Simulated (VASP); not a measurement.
Runs of VASP 6.6.1 on GaSb. The structure is that of space group F-43m (No. 216), or close to it. The cells are those of the table. 

| level | potentials or basis | cell | gap on the mesh (eV) | pressure (GPa) |
| --- | --- | --- | --- | --- |
| PBE+D3(BJ) | VASP PAW PBE potentials, release 64 (Ga_d, Sb_d_GW) | a = 4.326 Å, angles 60.0°, 2 atoms | (c) | 0.3 |
| revPBE+D4 | VASP PAW PBE potentials, release 64 (Ga_d, Sb) | a = 4.278 Å, angles 60.0°, 2 atoms | 0.35 | 1.2 |
| PBEsol | VASP PAW PBE potentials, release 64 (Ga_d, Sb) | a = 4.326 Å, angles 60.0°, 2 atoms | none | (a) |
| PBEsol | VASP PAW PBE potentials, release 64 (Ga_d, Sb) | a = 4.381 Å, angles 60.0°, 2 atoms | none | (b) |
| PBEsol | VASP PAW PBE potentials, release 64 (Ga_d, Sb) | a = 4.295 Å, angles 60.0°, 2 atoms | 0.14 | 1.1 |

Alike in all rows: task single point; no spin polarisation; k mesh 6 × 6 × 6; cutoff (eV) 500; smearing gaussian 0.05 eV.

Problem. Estimate the missing entries.

Solution. (a) 0.0; (b) -1.7; (c) 0.03.

Caveats: semilocal functionals underestimate gaps, and a narrow one can read as zero; spin-orbit coupling is left out, which moves the levels of the heavy elements; the PAW data sets were made with another functional, which shifts forces and pressure a little (at least some runs); the smearing spreads over this small gap (at least some runs).

A k mesh can miss the band edges, and the runs leave out spin-orbit coupling on Ga, Sb.

A gap of «none» marks levels without a gap at the run's occupations.

The runs don't all hold the same shells in valence.

Wall-clock times with 2 atoms in the input: PBEsol single point (3 runs), 8 to 11 s each on one MPI rank of Intel Xeon 8481C; revPBE+D4 single point, 12 s on one MPI rank of Intel Xeon (Emerald Rapids); PBE+D3(BJ) single point, 24 s on one MPI rank of Intel Xeon Platinum 8375C (Ice Lake). Launch command: `mpirun -np 1 vasp_std > vasp.out`. The times give a sense of scale, and aren't a controlled comparison. The hosts were shared with other jobs, which can slow a run.
